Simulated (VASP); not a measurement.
Here is a VASP 6.6.1 calculation.

File POSCAR:

```
SbS4
1.0
   -2.1577006049      2.1577006049      6.3554795356
    2.1577006049     -2.1577006049      6.3554795356
    2.1577006049      2.1577006049     -6.3554795356
Sb S
1 4
Direct
    0.0000000000      0.0000000000      0.0000000000
    0.5941806929      0.1459685913      0.0000000000
    0.1459685913      0.5941806929      0.0000000000
    0.4058193071      0.4058193071      0.5517878984
    0.8540314087      0.8540314087      0.4482121016
```

INCAR.step1

```
SYSTEM = SbS4
PREC = Accurate
ENCUT = 520
ISMEAR = 0
SIGMA = 0.1
LREAL = .False.
LASPH = .True.
NELM = 100
NBANDS = 22
GGA = PE
ALGO = Normal
EDIFF = 1E-4
LWAVE = .True.
LCHARG = .False.
```

File INCAR.step2:

```
SYSTEM = SbS4
PREC = Accurate
ENCUT = 520
EDIFF = 1E-6
ISMEAR = 0
SIGMA = 0.1
LREAL = .False.
LASPH = .True.
NELM = 100
ALGO = Normal
ISIF = 2
LWAVE = .False.
LCHARG = .False.
METAGGA = R2SCAN
LMIXTAU = .True.
NBANDS = 22
ISTART = 1
```

KPOINTS

```
Automatic mesh
0
Gamma
  6 6 6
  0 0 0
```

Potentials or basis: VASP PAW PBE potentials, release 64 (Sb, S).

Run with:

```console
$ cat potpaw_PBE.64/Sb/POTCAR potpaw_PBE.64/S/POTCAR > POTCAR
$ cp INCAR.step1 INCAR
$ mpirun -np 1 vasp_std > vasp.out
$ cp INCAR.step2 INCAR
$ mpirun -np 1 vasp_std > vasp.out
```

Problem. Estimate the pressure.

Solution. 0.0 GPa.

Problem. Predict the largest force.

Solution. 0.028 eV/Å.

Problem. Predict the band gap on the k mesh.

Solution. Zero (an odd number of electrons rules out a gap without spin polarisation).

Forces on the atoms (eV/Å):
```
Sb   0.000  0.000  0.000
S    0.018 -0.018  0.011
S   -0.018  0.018  0.011
S    0.018  0.018 -0.011
S   -0.018 -0.018 -0.011
```

Caveat: the cell differs from its parent crystal (atoms taken out, then relaxed in part); the PAW data sets were made with another functional, which shifts forces and pressure a little; spin-orbit coupling is left out, which moves the levels of the heavy elements; an odd number of electrons without spin polarisation forces a metal; a magnetic or distorted state may lie lower.

Run time: the r2SCAN single point behind this (5 atoms in its input) took 5.8 min on one MPI rank of Intel Xeon 6975P-C (Granite Rapids). The host was shared, so the time is rough.
